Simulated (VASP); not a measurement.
# Ti9O20 (a cell with a defect) in VASP: notebook

Runs on Ti9O20 (a cell with a defect). Level: PBEsol. Tasks: single point, relaxation of the atoms.

Program: VASP 6.6.1. These are calculated values, not measurements. Logs are shortened: lines on timing, memory, paths and dates and some standing lists are left out, and cuts for length are marked.

### 1 The cell of the first run

The cell holds a defect, 29 atoms: a = 7.639 Å, b = 7.639 Å, c = 7.639 Å, α = 102.54°, β = 113.04°, γ = 113.04°.

### 2 Single point, PBEsol, collinear spin

Input file INCAR:

```
  ALGO = Normal
  EDIFF = 1E-6
  ENCUT = 520
  GGA = PS
  ISIF = 2
  ISMEAR = 0
  ISPIN = 2
  LASPH = T
  LCHARG = F
  LMAXMIX = 4
  LORBIT = 11
  LREAL = Auto
  LUSENCCL = F
  LWAVE = F
  MAGMOM = 0 0 0 0 0 0 0 0 0 0.333 0 0.333 0 0 0 0 0 0 0.333 0 0.333 0 0 0.333 0.333 0 0 0 0
  NBANDS = 138
  NELECT = 232.0
  NELM = 150
  PREC = Accurate
  SIGMA = 0.02
```

Input file KPOINTS:

```
Automatic mesh
0
Gamma
  2 2 2
  0.5 0.5 0.5
```

Input file POSCAR:

```
Ti9O20
1.0
   -5.6531885842      1.8843961947     -4.7791519191
   -1.8843961947     -5.6531885842      4.7791519191
    1.8843961947      5.6531885842      4.7791519191
Ti O
9 20
Direct
   -0.0030376897     -0.0086970006     -0.0011524173
    0.8061729637      0.2039905984      0.5952860041
    0.5934363538      0.4027385379      0.1975206191
    0.2097005556      0.8062768270      0.4102936678
    0.6898674440      0.5535814310      0.6561521855
    0.3047433328      0.9368330215      0.8479856468
    0.1133233447      0.1685067144      0.4647434852
    0.9015623691      0.3510897131      0.0504752072
    0.4984077501      0.7454025461      0.2330852625
    0.7099814673      0.7597375233      0.8520265297
    0.3020255965      0.1679320403      0.0599938506
    0.0931938255      0.3442589166      0.6507331268
    0.9015554776      0.5568492170      0.2562505657
    0.5010983718      0.9600920713      0.4668717499
    0.6076997206      0.6108615232      0.4173692116
    0.1954944261      0.0119055059      0.6042065622
    0.9917006487      0.2036891891      0.2051737868
    0.8114036374      0.4156148764      0.8129328908
    0.4016080474      0.8435719902      0.0429709895
    0.7088613570      0.3415052436      0.4414181394
    0.2944600390      0.7508155049      0.6418512455
    0.0942054556      0.9346881155      0.2336521382
    0.9015773523      0.1453216639      0.8447085922
    0.5086468738      0.5495238823      0.0573069108
    0.4015687808      0.3586688293      0.5580362651
    1.0086926996      0.7973990381      0.7907032299
    0.7944770821      0.9841786171      0.3896909814
    0.5994849917      0.1963768851      0.9859237448
    0.2036467132      0.5886277785      0.1978714410
```

Potentials or basis: VASP PAW PBE potentials, release 64 (Ti_sv, O).

Run with:

```console
$ cat potpaw_PBE.64/Ti_sv/POTCAR potpaw_PBE.64/O/POTCAR > POTCAR
$ mpirun -np 1 vasp_std > vasp.out
```

OUTCAR:

```text
EDIFF = 1E-6
   ENCUT = 520
   GGA = PS
   ISIF = 2
   ISMEAR = 0
   ISPIN = 2
   LASPH = T
   LORBIT = 11
   LREAL = Auto
   NELECT = 232.0
   NELM = 150
   PREC = Accurate

 ion  position               nearest neighbor table
   1  0.997  0.991  0.999-  10 1.84  22 1.87  11 1.97  23 1.98  26 1.98  17 2.03
   2  0.806  0.204  0.595-  12 1.84  20 1.87  14 1.97  23 1.98  27 1.98  18 2.03
   3  0.593  0.403  0.198-  24 1.84  11 1.87  20 1.97  13 1.98  15 1.98  28 2.03
   4  0.210  0.806  0.410-  21 1.84  14 1.87  22 1.97  13 1.98  16 1.98  29 2.03
   5  0.690  0.554  0.656-  25 1.81  10 1.83  15 1.89  18 1.96  26 2.03  20 2.13
   6  0.305  0.937  0.848-  19 1.81  21 1.83  26 1.89  28 1.96  16 2.03  11 2.13
   7  0.113  0.169  0.465-  25 1.81  12 1.83  16 1.89  17 1.96  27 2.03  22 2.13
   8  0.902  0.351  0.050-  18 1.92  28 1.92  29 1.92  17 1.92  13 1.97  23 1.97
   9  0.498  0.745  0.233-  19 1.81  24 1.83  27 1.89  29 1.96  15 2.03  14 2.13
  10  0.710  0.760  0.852-   5 1.83   1 1.84
  11  0.302  0.168  0.060-   3 1.87   1 1.97   6 2.13
  12  0.093  0.344  0.651-   7 1.83   2 1.84
  13  0.902  0.557  0.256-   8 1.97   3 1.98   4 1.98
  14  0.501  0.960  0.467-   4 1.87   2 1.97   9 2.13
  15  0.608  0.611  0.417-   5 1.89   3 1.98   9 2.03
  16  0.195  0.012  0.604-   7 1.89   4 1.98   6 2.03
  17  0.992  0.204  0.205-   8 1.92   7 1.96   1 2.03
  18  0.811  0.416  0.813-   8 1.92   5 1.96   2 2.03
  19  0.402  0.844  0.043-   6 1.81   9 1.81
  20  0.709  0.342  0.441-   2 1.87   3 1.97   5 2.13
  21  0.294  0.751  0.642-   6 1.83   4 1.84
  22  0.094  0.935  0.234-   1 1.87   4 1.97   7 2.13
  23  0.902  0.145  0.845-   8 1.97   2 1.98   1 1.98
  24  0.509  0.550  0.057-   9 1.83   3 1.84
  25  0.402  0.359  0.558-   7 1.81   5 1.81
  26  0.009  0.797  0.791-   6 1.89   1 1.98   5 2.03
  27  0.794  0.984  0.390-   9 1.89   2 1.98   7 2.03
  28  0.599  0.196  0.986-   8 1.92   6 1.96   3 2.03
  29  0.204  0.589  0.198-   8 1.92   9 1.96   4 2.03

  LATTYP: Found a body centered tetragonal cell.
 ALAT       =     8.4272759759
 C/A-ratio  =     1.1342103742

  Lattice vectors:

 A1 = (   1.8843961947,   5.6531885842,  -4.7791519191)
 A2 = (  -1.8843961947,  -5.6531885842,  -4.7791519191)
 A3 = (  -5.6531885842,   1.8843961947,   4.7791519191)

Analysis of symmetry for initial positions (statically):
=====================================================================
 Subroutine PRICEL returns:
 Original cell was already a primitive cell.

 Routine SETGRP: Setting up the symmetry group for a
 body centered tetragonal supercell.

 Subroutine GETGRP returns: Found  1 space group operations
 (whereof  1 operations were pure point group operations)
 out of a pool of 16 trial point group operations.

The static configuration has the point symmetry C_1 .

Analysis of symmetry for dynamics (positions and initial velocities):
=====================================================================
 Subroutine PRICEL returns:
 Original cell was already a primitive cell.

 Routine SETGRP: Setting up the symmetry group for a
 body centered tetragonal supercell.

 Subroutine GETGRP returns: Found  1 space group operations
 (whereof  1 operations were pure point group operations)
 out of a pool of 16 trial point group operations.

The dynamic configuration has the point symmetry C_1 .

Analysis of structural, dynamic, and magnetic symmetry:
=====================================================================
 Subroutine PRICEL returns:
 Original cell was already a primitive cell.

 Routine SETGRP: Setting up the symmetry group for a
 body centered tetragonal supercell.

 Subroutine GETGRP returns: Found  1 space group operations
 (whereof  1 operations were pure point group operations)
 out of a pool of 16 trial point group operations.

The overall configuration has the point symmetry C_1 .

 Subroutine INISYM returns: Found  1 space group operations
 (whereof  1 operations are pure point group operations),
 and found     1 'primitive' translations

[... 49 lines left out ...]
  ---------------------------------------------------
  free energy    TOTEN  =      -246.64276614 eV

  energy without entropy =     -246.64276614  energy(sigma->0) =     -246.64276614

 E-fermi :   2.9186     XC(G=0): -10.9021

 val. band max:        2.7546822520   @ k =   0.2500  -0.2500   0.2500
 cond. band min:       5.2683284829   @ k =  -0.2500   0.2500   0.2500
 fundamental gap:      2.5136462309
 Fermi energy:         2.9186301617

 spin component 1

 k-point     1 :       0.2500    0.2500    0.2500
  band No.  band energies     occupation
      1     -53.3727      1.00000
      2     -53.1375      1.00000
      3     -53.1373      1.00000
      4     -53.1349      1.00000
      5     -53.1339      1.00000
      6     -52.9869      1.00000
[... 513 lines left out ...]
    127       6.4351      0.00000
    128       6.4644      0.00000
 Fermi energy:         2.9186301617

 spin component 2

 k-point     1 :       0.2500    0.2500    0.2500
  band No.  band energies     occupation
      1     -53.3727      1.00000
      2     -53.1375      1.00000
      3     -53.1373      1.00000
      4     -53.1349      1.00000
      5     -53.1339      1.00000
      6     -52.9869      1.00000
[... 513 lines left out ...]
    127       6.4351      0.00000
    128       6.4644      0.00000
 [bands above 128 left out]

------------------------ aborting loop because EDIFF is reached ----------------------------------------

  FORCE on cell =-STRESS in cart. coord.  units (eV):
  Direction    XX          YY          ZZ          XY          YZ          ZX
  --------------------------------------------------------------------------------------
  -------------------------------------------------------------------------------------
  Total       44.3509623     44.3472649     36.0135014     -0.0052732      0.0086610     -0.0019871
  in kB      209.3574214    209.3399680    170.0006810     -0.0248919      0.0408841     -0.0093803
  external PRESSURE =     196.2326901 kB  Pullay stress =       0.0000000 kB

 VOLUME and BASIS-vectors are now :
 -----------------------------------------------------------------------------
  energy-cutoff  :      520.00
  volume of cell :      339.41
      direct lattice vectors                 reciprocal lattice vectors
    -5.653188584  1.884396195 -4.779151919    -0.159202189  0.053067396  0.000000000
    -1.884396195 -5.653188584  4.779151919    -0.106134793 -0.053067396  0.104621073
     1.884396195  5.653188584  4.779151919    -0.053067396  0.106134793  0.104621073

 POSITION                                       TOTAL-FORCE (eV/Angst)
 -----------------------------------------------------------------------------------
     -5.62180      1.92132      4.74660        -0.065174     -0.016214      0.013147
     -3.82009      3.73122     -0.03296         0.056274      0.008903      0.010464
     -3.74152     -0.04187      0.03261        -0.019258      0.056378     -0.007907
     -1.93167     -1.84341      4.81198         0.014447     -0.059641     -0.019402
     -3.70667      1.87984      2.48452        -0.014140      0.017443     -0.042965
     -1.89020      0.07199      7.07350        -0.014024     -0.012724      0.042812
[... 21 lines left out ...]
     -1.90118      5.59312      2.78536         0.010685     -0.001419     -0.010553
     -1.88759     -1.82527      2.78554        -0.008000      0.002189     -0.012852
 -----------------------------------------------------------------------------------
    total drift:                               -0.025008      0.001327     -0.004289

  FREE ENERGIE OF THE ION-ELECTRON SYSTEM (eV)
  ---------------------------------------------------
  free  energy   TOTEN  =      -246.6427661434 eV

  energy  without entropy=     -246.6427661434  energy(sigma->0) =     -246.64276614

 total charge

# of ion       s       p       d       tot
------------------------------------------
    1        2.245   6.326   1.903  10.474
    2        2.245   6.326   1.903  10.474
    3        2.245   6.326   1.903  10.474
    4        2.245   6.326   1.903  10.474
    5        2.254   6.337   1.929  10.519
    6        2.254   6.337   1.929  10.519
[... 21 lines left out ...]
   28        1.565   3.522   0.000   5.087
   29        1.565   3.522   0.000   5.087
--------------------------------------------------
tot         51.669 127.121  17.195 195.985

 magnetization (x)

# of ion       s       p       d       tot
------------------------------------------
    1       -0.000  -0.000  -0.000  -0.000
    2       -0.000  -0.000   0.000  -0.000
    3       -0.000  -0.000  -0.000  -0.000
    4        0.000  -0.000  -0.000  -0.000
    5       -0.000  -0.000   0.000  -0.000
    6       -0.000  -0.000   0.000  -0.000
[... 21 lines left out ...]
   28       -0.000  -0.000   0.000  -0.000
   29       -0.000  -0.000   0.000  -0.000
--------------------------------------------------
tot         -0.000  -0.000  -0.000  -0.000
```

Wall time 2.5 min (1 × NVIDIA H100 80GB with 1 thread of AMD EPYC 7R13 (Zen 3), shared host); peak memory 1.6 GiB.

Results:

* Free energy: -246.6428 eV
* Largest force: 0.091 eV/Å
* Net moment: 0.00 μB per cell
* Valence electrons inside the program's atomic spheres: Ti 10.47, 10.52, 10.45 (each value once); O 5.05, 5.08, 5.09 (each value once)

Forces on the atoms (eV/Å):
```
Ti  -0.065 -0.016  0.013
Ti   0.056  0.009  0.010
Ti  -0.019  0.056 -0.008
Ti   0.014 -0.060 -0.019
Ti  -0.014  0.017 -0.043
Ti  -0.014 -0.013  0.043
Ti   0.009 -0.016 -0.038
Ti   0.003  0.001 -0.001
Ti   0.012  0.014  0.038
O    0.070 -0.011  0.056
O    0.018 -0.002  0.003
O   -0.062  0.010  0.060
O   -0.003  0.000  0.012
O   -0.019  0.004  0.006
O   -0.003 -0.014  0.018
O    0.003  0.013  0.018
O    0.005  0.010  0.013
O    0.001 -0.009  0.013
O   -0.001  0.002  0.021
O   -0.002 -0.020 -0.002
O    0.011  0.068 -0.059
O    0.003  0.017 -0.005
O   -0.002  0.001 -0.011
O   -0.005 -0.065 -0.057
O   -0.004  0.000 -0.022
O    0.017 -0.001 -0.017
O   -0.011  0.005 -0.019
O    0.011 -0.001 -0.011
O   -0.008  0.002 -0.013
```

Caveat: the cell carries a net charge on a neutralising background, which shifts energy and pressure; the cell is charged against a uniform background, so pressure and absolute levels hang on convention; the PAW data sets were made with another functional, which shifts forces and pressure a little.

### 3 Relaxation of the atoms, PBEsol, collinear spin

Input file INCAR:

```
SYSTEM = Ti9O20
  PREC = Accurate
  ENCUT = 520
  EDIFF = 1E-6
  ISMEAR = 0
  SIGMA = 0.02
  LREAL = Auto
  LASPH = .True.
  NELM = 150
  ALGO = Normal
  ISIF = 2
  LWAVE = .False.
  LCHARG = .False.
  ISPIN = 2
  MAGMOM = 0 0 0 0 0 0 0 0 0 0.333 0 0.333 0 0 0 0 0 0 0.333 0 0.333 0 0 0.333 0.333 0 0 0 0
  LORBIT = 11
  LMAXMIX = 4
  GGA = PS
  IBRION = 2
  NSW = 60
  EDIFFG = -0.03
  LUSENCCL = .False.
```

KPOINTS is that of step 2.

Input file POSCAR:

```
Ti9O20
1.0
   -5.6531885842      1.8843961947     -4.7791519191
   -1.8843961947     -5.6531885842      4.7791519191
    1.8843961947      5.6531885842      4.7791519191
Ti O
9 20
Direct
    0.0000000000      0.0000000000      0.0000000000
    0.8000000000      0.2000000000      0.6000000000
    0.6000000000      0.4000000000      0.2000000000
    0.2000000000      0.8000000000      0.4000000000
    0.7000000000      0.5500000000      0.6500000000
    0.3000000000      0.9500000000      0.8500000000
    0.1000000000      0.1500000000      0.4500000000
    0.9000000000      0.3500000000      0.0500000000
    0.5000000000      0.7500000000      0.2500000000
    0.7037796944      0.7628011782      0.8581745073
    0.3000000000      0.1574304757      0.0574304757
    0.1115804177      0.3526401267      0.6647071182
    0.9000000000      0.5574304757      0.2574304757
    0.5000000000      0.9574304757      0.4574304757
    0.6000000000      0.6074304757      0.4074304757
    0.2000000000      0.0074304757      0.6074304757
    1.0000000000      0.2074304757      0.2074304757
    0.8000000000      0.4074304757      0.8074304757
    0.4104941350      0.8128256101      0.0101310672
    0.7000000000      0.3425695243      0.4425695243
    0.2983539263      0.7459079167      0.6442560011
    0.1000000000      0.9425695243      0.2425695243
    0.9000000000      0.1425695243      0.8425695243
    0.5052966684      0.5460309854      0.0457592899
    0.3989695258      0.3993821832      0.5857730243
    1.0000000000      0.7925695243      0.7925695243
    0.8000000000      0.9925695243      0.3925695243
    0.6000000000      0.1925695243      0.9925695243
    0.2000000000      0.5925695243      0.1925695243
```

Potentials or basis: VASP PAW PBE potentials, release 64 (Ti_sv, O).

Run with:

```console
$ cat potpaw_PBE.64/Ti_sv/POTCAR potpaw_PBE.64/O/POTCAR > POTCAR
$ mpirun -np 1 vasp_std > vasp.out
```

It took 56 min on 1 × NVIDIA H100 80GB with 1 thread of AMD EPYC 7R13 (Zen 3), shared host; peak memory 1.6 GiB.

Results (log left out):

| Property | Result |
| --- | --- |
| Free energy | -257.0482 eV |
| Energy gained by relaxing | 34.2 meV/atom |
| Ionic steps | 24 |
| Pressure after relaxing | 1.7 GPa |
| Largest force after relaxing | 0.030 eV/Å |
| Band gap on the k mesh | zero (filled and empty bands overlap) |
| Net moment | 4.00 μB per cell |
| Site moments | Ti -0.05, -0.04, -0.06, -0.03, -0.07 (each value once); O +0.18, +0.32, +0.13, +0.08, +0.19, +0.14, +0.10, +0.42, +0.20, +0.12, +0.28, +0.09, +0.22, +0.41, +0.16 (each value once) μB |
| Valence electrons inside the program's atomic spheres | Ti 10.36, 10.39, 10.40, 10.34 (each value once); O 4.97, 4.98, 5.04, 5.01, 5.03, 4.95, 4.99, 4.96, 5.02 (each value once) |

Forces in eV/Å, atoms in the order of the input:
```
Ti   0.006  0.004  0.008
Ti   0.001 -0.006 -0.004
Ti  -0.001 -0.007 -0.002
Ti   0.001  0.003 -0.009
Ti   0.000 -0.010  0.005
Ti   0.012 -0.012 -0.003
Ti   0.013 -0.003 -0.017
Ti   0.004  0.015  0.001
Ti   0.008  0.022  0.009
O   -0.001  0.022  0.000
O   -0.016  0.008 -0.003
O   -0.007  0.002 -0.002
O   -0.015 -0.018 -0.004
O    0.011  0.007 -0.009
O   -0.022  0.006  0.004
O    0.015 -0.011  0.004
O    0.026 -0.001  0.008
O   -0.023  0.012 -0.008
O    0.003 -0.001  0.002
O    0.004  0.013  0.011
O   -0.001  0.008  0.005
O   -0.014 -0.023  0.004
O    0.000 -0.012  0.005
O    0.030 -0.002 -0.003
O   -0.010 -0.010  0.005
O   -0.008 -0.015 -0.003
O   -0.002  0.011 -0.002
O   -0.007 -0.020  0.000
O   -0.005  0.020 -0.003
```

Stress tensor (GPa, compression positive):
```
 2.55  0.01  0.17
 0.01  2.58  0.23
 0.17  0.23 -0.18
```

The path:
```
step  energy change (eV)  largest force (eV/Å)  pressure (GPa)
   1              0.0000                1.4502           -0.10
   2             -0.4793                0.8354            1.12
   3             -0.5339                0.7990            2.02
   4             -0.7353                0.6678            1.95
   5             -0.7716                0.5647            2.03
   6             -0.8742                0.3927            1.64
   7             -0.8919                0.3492            1.43
   8             -0.9363                0.3046            1.74
   9             -0.9363                0.3101            1.75
  10             -0.9563                0.2329            1.85
  11             -0.9566                0.2013            1.83
  12             -0.9671                0.1469            1.69
  13             -0.9677                0.1944            1.65
  14             -0.9765                0.1281            1.67
  15             -0.9797                0.1617            1.70
  16             -0.9846                0.0815            1.70
  17             -0.9846                0.0813            1.71
  18             -0.9873                0.0702            1.61
  19             -0.9874                0.0788            1.60
  20             -0.9898                0.0456            1.59
  21             -0.9906                0.0668            1.60
  22             -0.9921                0.0375            1.65
  23             -0.9921                0.0599            1.67
  24             -0.9930                0.0297            1.65
```

Final structure:
```yaml
crystal:
  lattice:
    - [-5.65319, 1.88440, -4.77915]
    - [-1.88440, -5.65319, 4.77915]
    - [1.88440, 5.65319, 4.77915]
  atoms:
    - { symbol: Ti, position: [0.99321, 0.99308, 0.99692] }
    - { symbol: Ti, position: [0.80499, 0.20338, 0.59895] }
    - { symbol: Ti, position: [0.60128, 0.40442, 0.20047] }
    - { symbol: Ti, position: [0.20820, 0.80287, 0.40831] }
    - { symbol: Ti, position: [0.69841, 0.55716, 0.66209] }
    - { symbol: Ti, position: [0.30439, 0.93908, 0.83965] }
    - { symbol: Ti, position: [0.10416, 0.16742, 0.46257] }
    - { symbol: Ti, position: [0.90181, 0.35164, 0.05068] }
    - { symbol: Ti, position: [0.49548, 0.73951, 0.23459] }
    - { symbol: O, position: [0.71174, 0.75439, 0.86474] }
    - { symbol: O, position: [0.30186, 0.16852, 0.06360] }
    - { symbol: O, position: [0.09133, 0.34850, 0.65020] }
    - { symbol: O, position: [0.90039, 0.56139, 0.25610] }
    - { symbol: O, position: [0.50129, 0.96118, 0.46474] }
    - { symbol: O, position: [0.60798, 0.61548, 0.42231] }
    - { symbol: O, position: [0.20060, 0.01886, 0.60791] }
    - { symbol: O, position: [0.99684, 0.20874, 0.20827] }
    - { symbol: O, position: [0.80133, 0.40897, 0.81012] }
    - { symbol: O, position: [0.40240, 0.85558, 0.05321] }
    - { symbol: O, position: [0.70437, 0.33940, 0.43955] }
    - { symbol: O, position: [0.30110, 0.75131, 0.64252] }
    - { symbol: O, position: [0.10099, 0.93754, 0.23519] }
    - { symbol: O, position: [0.90037, 0.14086, 0.84148] }
    - { symbol: O, position: [0.49125, 0.53488, 0.04799] }
    - { symbol: O, position: [0.39908, 0.35005, 0.54296] }
    - { symbol: O, position: [0.00958, 0.79427, 0.78960] }
    - { symbol: O, position: [0.79095, 0.98020, 0.38015] }
    - { symbol: O, position: [0.60210, 0.19214, 0.99202] }
    - { symbol: O, position: [0.20099, 0.58877, 0.19190] }
```

Levels at points of the mesh, in eV from the Fermi level:
Spin up:
```csv
k point,band 114,band 115,band 116,band 117,band 118,band 119
"(0.25, 0.25, 0.25)",-0.39,-0.20,-0.16,3.29,3.30,3.38
```
Spin down:
| k point | band 110 | band 111 | band 112 | band 113 | band 114 | band 115 |
| --- | --- | --- | --- | --- | --- | --- |
| (0.25, 0.25, 0.25) | -0.23 | -0.18 | -0.07 | -0.06 | 0.06 | 0.43 |

Caveat: the k points lie up to 0.50 Å⁻¹ apart; the PAW data sets were made with another functional, which shifts forces and pressure a little; semilocal functionals often make such compounds metallic where correlation or magnetic order opens a gap, which also shifts bond lengths.
